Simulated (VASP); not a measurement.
# TaN (P1) in VASP: single point with PBEsol

Aim: the single point of TaN with PBEsol.

Everything below comes from runs of VASP 6.6.1. Logs are shortened: lines on timing, memory, paths and dates and some standing lists are left out, and cuts for length are marked.

## Step 1: The cell of the first run

The typed cell holds 2 atoms: a = 2.938 Å, b = 2.938 Å, c = 2.883 Å, α = 90.00°, β = 90.00°, γ = 120.00°.

## Step 2: Single point, PBEsol (atom 2 (N) moved by (-0.300, -0.150) A along [1 1 0] and z)

Input file INCAR:

```
  ALGO = Normal
  EDIFF = 1E-6
  ENCUT = 700
  GGA = PS
  GGA_COMPAT = False
  ISIF = 2
  ISMEAR = 0
  LASPH = True
  LCHARG = True
  LELF = True
  LREAL = False
  LVHAR = True
  LWAVE = False
  NBANDS = 16
  NELM = 120
  PREC = Accurate
  SIGMA = 0.15
```

Input file KPOINTS:

```
k-points
0
Gamma
  18 18 16
```

Input file POSCAR:

```
TaN
1.0
    2.9379988584      0.0000000000      0.0000000000
   -1.4689994292      2.5443816477      0.0000000000
    0.0000000000      0.0000000000      2.8830000000
Ta N
1 1
Direct
    0.3333333333      0.6666666667      0.5000000000
   -0.1138892619     -0.0833727262     -0.0520291363
```

Potentials or basis: VASP PAW PBE potentials, release 64 (Ta_sv_GW, N).

Started as:

```
cat potpaw_PBE.64/Ta_sv_GW/POTCAR potpaw_PBE.64/N/POTCAR > POTCAR
mpirun -np 1 vasp_std > vasp.out
```

OUTCAR:

```text
EDIFF = 1E-6
   ENCUT = 700
   GGA = PS
   ISIF = 2
   ISMEAR = 0
   LASPH = True
   LREAL = False
   NELM = 120
   PREC = Accurate

 ion  position               nearest neighbor table
   1  0.333  0.667  0.500-   2 1.91   2 2.13   2 2.21   2 2.31   2 2.40   2 2.49
   2  0.886  0.917  0.948-   1 1.91   1 2.13   1 2.21   1 2.31   1 2.40   1 2.49

  LATTYP: Found a hexagonal cell.
 ALAT       =     2.9379988584
 C/A-ratio  =     0.9812801635

  Lattice vectors:

 A1 = (   2.9379988584,   0.0000000000,   0.0000000000)
 A2 = (  -1.4689994292,   2.5443816477,   0.0000000000)
 A3 = (   0.0000000000,   0.0000000000,   2.8830000000)

Analysis of symmetry for initial positions (statically):
=====================================================================
 Subroutine PRICEL returns:
 Original cell was already a primitive cell.

 Routine SETGRP: Setting up the symmetry group for a
 hexagonal supercell.

 Subroutine GETGRP returns: Found  1 space group operations
 (whereof  1 operations were pure point group operations)
 out of a pool of 24 trial point group operations.

The static configuration has the point symmetry C_1 .

Analysis of symmetry for dynamics (positions and initial velocities):
=====================================================================
 Subroutine PRICEL returns:
 Original cell was already a primitive cell.

 Routine SETGRP: Setting up the symmetry group for a
 hexagonal supercell.

 Subroutine GETGRP returns: Found  1 space group operations
 (whereof  1 operations were pure point group operations)
 out of a pool of 24 trial point group operations.

The dynamic configuration has the point symmetry C_1 .

 Subroutine INISYM returns: Found  1 space group operations
 (whereof  1 operations are pure point group operations),
 and found     1 'primitive' translations

----------------------------------------------------------------------------------------

                                     Primitive cell

  volume of cell :      21.5516

  direct lattice vectors                    reciprocal lattice vectors
     2.937998858  0.000000000  0.000000000     0.340367729  0.196511400  0.000000000
    -1.468999429  2.544381648  0.000000000     0.000000000  0.393022800  0.000000000
     0.000000000  0.000000000  2.883000000     0.000000000  0.000000000  0.346860909

  length of vectors
     2.937998858  2.937998858  2.883000000     0.393022800  0.393022800  0.346860909

  position of ions in fractional coordinates (direct lattice)
     0.333333333  0.666666667  0.500000000
     0.886110738  0.916627274  0.947970864

  ion indices of the primitive-cell ions
   primitive index   ion index
                 1           1
                 2           2

----------------------------------------------------------------------------------------

 KPOINTS: k-points

Automatic generation of k-mesh.
 Grid dimensions read from file:
 generate k-points for:   18   18   16

 Generating k-lattice:

  Cartesian coordinates                     Fractional coordinates (reciprocal lattice)
     0.018909318  0.010917300  0.000000000     0.055555556 -0.000000000  0.000000000
     0.000000000  0.021834600  0.000000000     0.000000000  0.055555556  0.000000000
     0.000000000  0.000000000  0.021678807     0.000000000  0.000000000  0.062500000

  Length of vectors
     0.021834600  0.021834600  0.021678807

  Shift w.r.t. Gamma in fractional coordinates (k-lattice)
     0.000000000  0.000000000  0.000000000

 Subroutine IBZKPT returns following result:
 ===========================================

 Found   2596 irreducible k-points:

 Following reciprocal coordinates:
            Coordinates               Weight
  0.000000  0.000000  0.000000      1.000000
  0.055556  0.000000  0.000000      2.000000
  0.000000  0.055556  0.000000      2.000000
 -0.055556  0.055556  0.000000      2.000000
  0.111111  0.000000  0.000000      2.000000
  0.000000  0.111111  0.000000      2.000000
[... 16 lines left out ...]
  0.444444 -0.000000  0.000000      2.000000
  0.000000  0.444444  0.000000      2.000000
 [... further k-points ...]
   k-points           NKPTS =   2596   k-points in BZ     NKDIM =   2596   number of bands    NBANDS=     16
   number of dos      NEDOS =    301   number of ions     NIONS =      2
   total plane-waves  NPLWV =  21952
   dimension x,y,z NGX =    28 NGY =   28 NGZ =   28
   dimension x,y,z NGXF=    56 NGYF=   56 NGZF=   56
   ions per type =               1   1
   NGX,Y,Z   is equivalent  to a cutoff of  15.84, 15.84, 16.15 a.u.
   NGXF,Y,Z  is equivalent  to a cutoff of  31.69, 31.69, 32.29 a.u.
 SYSTEM =  unknown system
   PREC   = accura    normal or accurate (medium, high low for compatibility)
   ISTART =      0    job   : 0-new  1-cont  2-samecut
   ICHARG =      2    charge: 1-file 2-atom 10-const
   ISPIN  =      1    spin polarized calculation?
   LNONCOLLINEAR =      F non collinear calculations
   LSORBIT =      F    spin-orbit coupling
   LASPH  =      T    aspherical Exc in radial PAW
   ENCUT  =  700.0 eV  51.45 Ry    7.17 a.u.   6.34  6.34  6.22*2*pi/ulx,y,z
   NELM   =    120;   NELMIN=  2; NELMDL= -5     # of ELM steps
   EDIFF  = 0.1E-05   stopping-criterion for ELM
   LREAL  =      F    real-space projection
   EDIFFG = 0.1E-04   stopping-criterion for IOM
   NSW    =      0    number of steps for IOM
   IBRION =     -1    ionic relax: 0-MD 1-quasi-New 2-CG
   NFREE  =      0    steps in history (QN), initial steepest desc. (CG)
   ISIF   =      2    stress and relaxation
   ISYM   =      2    0-nonsym 1-usesym 2-fastsym
   POTIM  = 0.5000    time-step for ionic-motion
   TEBEG  =    0.0;   TEEND  =   0.0 temperature during run
   PSTRESS=    0.0 pullay stress
   NELECT =      18.0000    total number of electrons
   NUPDOWN=      -1.0000    fix difference up-down
   EMIN   =  10.00;   EMAX   =-10.00  energy-range for DOS
   EFERMI =   0.00;   METHOD = LEGACY
   ISMEAR =     0;   SIGMA  =   0.15  broadening in eV -4-tet -1-fermi 0-gaus
   EFERMI_NEDOS =   21; number of points for ismear=-14 and -15
   IALGO  =     38    algorithm
   IMIX   =      4    mixing-type and parameters
     AMIX     =   0.40;   BMIX     =  1.00
     AMIX_MAG =   1.60;   BMIX_MAG =  1.00
  volume/ion in A,a.u.               =      10.78        72.72
  Fermi-wavevector in a.u.,A,eV,Ry     =   1.541722  2.913433 32.339793  2.376908
  Thomas-Fermi vector in A             =   2.647628
   LORBIT       =      0    0 simple, 1 ext, 2 COOP (PROOUT), +10 PAW based schemes
   GGA     = PS    functional components
   LHFCALC =     F    Hartree Fock is set to
   AEXX    =    0.0000 exact exchange contribution
   IVDW    =     0    specifies the selected vdW correction
   LEPSILON=     F    determine dielectric tensor
   LRPA    =     F    only Hartree local field effects (RPA)
 non-spin polarized calculation
 Gauss-broadening in eV      SIGMA  =   0.15
  energy-cutoff  :      700.00
  volume of cell :       21.55
 maximum number of plane-waves:       930
 NGX is ok and might be reduce to    28

 number of electron      17.9999999 magnetization

 Free energy of the ion-electron system (eV)
  ---------------------------------------------------
  ext. energy  EPLUGINS =         0.00000000
  ---------------------------------------------------
  free energy    TOTEN  =       -25.50907341 eV

  energy without entropy =      -25.50777001  energy(sigma->0) =      -25.50842171

 E-fermi :  12.4805     XC(G=0): -13.8245

 val. band max:       12.4796302772   @ k =   0.0000   0.0556   0.5000
 cond. band min:      12.4917367897   @ k =   0.0556   0.5000   0.4375
 fundamental gap:      0.0121065125
 Fermi energy:        12.4805446753

 k-point     1 :       0.0000    0.0000    0.0000
  band No.  band energies     occupation
      1     -56.1003      2.00000
      2     -22.4726      2.00000
      3     -22.1798      2.00000
      4     -22.1459      2.00000
      5      -5.4288      2.00000
      6       6.6731      2.00000
[... 8 lines left out ...]
     15      24.5711      0.00000
     16      27.1295      0.00000

 k-point     2 :       0.0556    0.0000    0.0000
  band No.  band energies     occupation
      1     -56.0979      2.00000
      2     -22.4703      2.00000
      3     -22.2130      2.00000
      4     -22.1541      2.00000
      5      -5.3558      2.00000
      6       6.6122      2.00000
[... 8 lines left out ...]
     15      24.7559      0.00000
     16      27.2666      0.00000

 k-point     3 :       0.0000    0.0556    0.0000
  band No.  band energies     occupation
      1     -56.0980      2.00000
      2     -22.4695      2.00000
      3     -22.1928      2.00000
      4     -22.1725      2.00000
      5      -5.3717      2.00000
      6       6.6872      2.00000
[... 8 lines left out ...]
     15      24.5336      0.00000
     16      27.2172      0.00000

 k-point     4 :      -0.0556    0.0556    0.0000
  band No.  band energies     occupation
      1     -56.0979      2.00000
      2     -22.4695      2.00000
      3     -22.2045      2.00000
      4     -22.1617      2.00000
      5      -5.3651      2.00000
      6       6.6777      2.00000
[... 8 lines left out ...]
     15      24.6333      0.00000
     16      27.0779      0.00000
[... 324 lines left out ...]
 k-point    22 :      -0.3889    0.3889    0.0000
  band No.  band energies     occupation
      1     -56.0320      2.00000
      2     -23.1089      2.00000
      3     -22.4078      2.00000
      4     -22.2996      2.00000
      5      -3.4718      2.00000
      6       4.3444      2.00000
[... 8 lines left out ...]
     15      23.9666      0.00000
     16      26.8474      0.00000

 k-point    23 :       0.4444   -0.0000    0.0000
  band No.  band energies     occupation
      1     -56.0240      2.00000
      2     -23.2650      2.00000
      3     -22.3830      2.00000
      4     -22.2990      2.00000
      5      -2.7670      2.00000
      6       3.3875      2.00000
[... 8 lines left out ...]
     15      24.2552      0.00000
     16      28.0505      0.00000

 k-point    24 :       0.0000    0.4444    0.0000
  band No.  band energies     occupation
      1     -56.0261      2.00000
      2     -23.1489      2.00000
      3     -22.4352      2.00000
      4     -22.2997      2.00000
      5      -3.5782      2.00000
      6       4.5265      2.00000
[... 8 lines left out ...]
     15      23.3941      0.00000
     16      26.3661      0.00000

 [... further k-points ...]

------------------------ aborting loop because EDIFF is reached ----------------------------------------

  FORCE on cell =-STRESS in cart. coord.  units (eV):
  Direction    XX          YY          ZZ          XY          YZ          ZX
  --------------------------------------------------------------------------------------
  -------------------------------------------------------------------------------------
  Total        2.1954501      0.4758841      3.1837078      1.2589474      1.5237663      2.2972913
  in kB      163.2133348     35.3779977    236.6820171     93.5921971    113.2792669    170.7843722
  external PRESSURE =     145.0911165 kB  Pullay stress =       0.0000000 kB

 VOLUME and BASIS-vectors are now :
 -----------------------------------------------------------------------------
  energy-cutoff  :      700.00
  volume of cell :       21.55
      direct lattice vectors                 reciprocal lattice vectors
     2.937998858  0.000000000  0.000000000     0.340367729  0.196511400  0.000000000
    -1.468999429  2.544381648  0.000000000     0.000000000  0.393022800  0.000000000
     0.000000000  0.000000000  2.883000000     0.000000000  0.000000000  0.346860909

 POSITION                                       TOTAL-FORCE (eV/Angst)
 -----------------------------------------------------------------------------------
     -0.00000      1.69625      1.44150        -3.728653     -2.818073     -2.889271
      1.25687      2.33225      2.73300         3.728653      2.818073      2.889271
 -----------------------------------------------------------------------------------
    total drift:                               -0.000097     -0.000085     -0.000003

  FREE ENERGIE OF THE ION-ELECTRON SYSTEM (eV)
  ---------------------------------------------------
  free  energy   TOTEN  =       -25.5090734097 eV

  energy  without entropy=      -25.5077700063  energy(sigma->0) =      -25.50842171
```

Run time: 11 min. Hardware: 1 thread of AMD EPYC 9R45 (Zen 5), shared host; peak memory 1.4 GiB.

What came out:

* Free energy: -25.5091 eV
* Pressure: 14.5 GPa
* Largest force: 5.495 eV/Å
* Band gap on the k mesh: zero (bands 9 and 10 overlap by 0.27 eV)

Forces on the atoms (eV/Å):
```
Ta  -3.729 -2.818 -2.889
N    3.729  2.818  2.889
```

Levels at points of the mesh, in eV from the Fermi level:
```
           k point  band 5  band 6  band 7  band 8  band 9  band 10  band 11  band 12  band 13  band 14
(0.00, 0.00, 0.00)  -17.91   -5.81   -5.09   -4.22   -2.14     0.44     3.10     4.02     4.39     4.92
(0.50, 0.00, 0.00)  -15.14   -9.20   -6.21   -4.19   -2.88     3.08     3.89     4.92     5.69     8.56
(0.00, 0.50, 0.00)  -16.00   -8.00   -5.63   -4.83   -1.64     2.16     4.05     4.39     5.37     7.71
(0.50, 0.50, 0.00)  -15.67   -8.38   -5.92   -5.38   -0.99     2.32     3.93     4.96     5.67     7.63
(0.00, 0.00, 0.50)  -15.26   -9.48   -5.37   -2.94   -0.72     0.05     1.10     2.89     5.22     8.39
(0.50, 0.00, 0.50)  -16.44   -6.88   -5.49   -5.42   -1.40     3.91     5.22     5.90     6.22     9.13
(0.00, 0.50, 0.50)  -15.49   -8.08   -7.03   -6.13    0.24     3.39     5.12     5.79     7.02     8.81
(0.50, 0.50, 0.50)  -15.88   -7.58   -6.56   -5.50   -0.53     2.62     5.12     5.82     6.78     9.28
```

Caveat: the cell differs from its parent crystal (atom 2 (N) moved by (-0.300, -0.150) A along [1 1 0] and z); the stress differs along the axes, from 4 to 24 GPa; the PAW data sets were made with another functional, which shifts forces and pressure a little; spin-orbit coupling is left out, which moves the levels of the heavy elements.
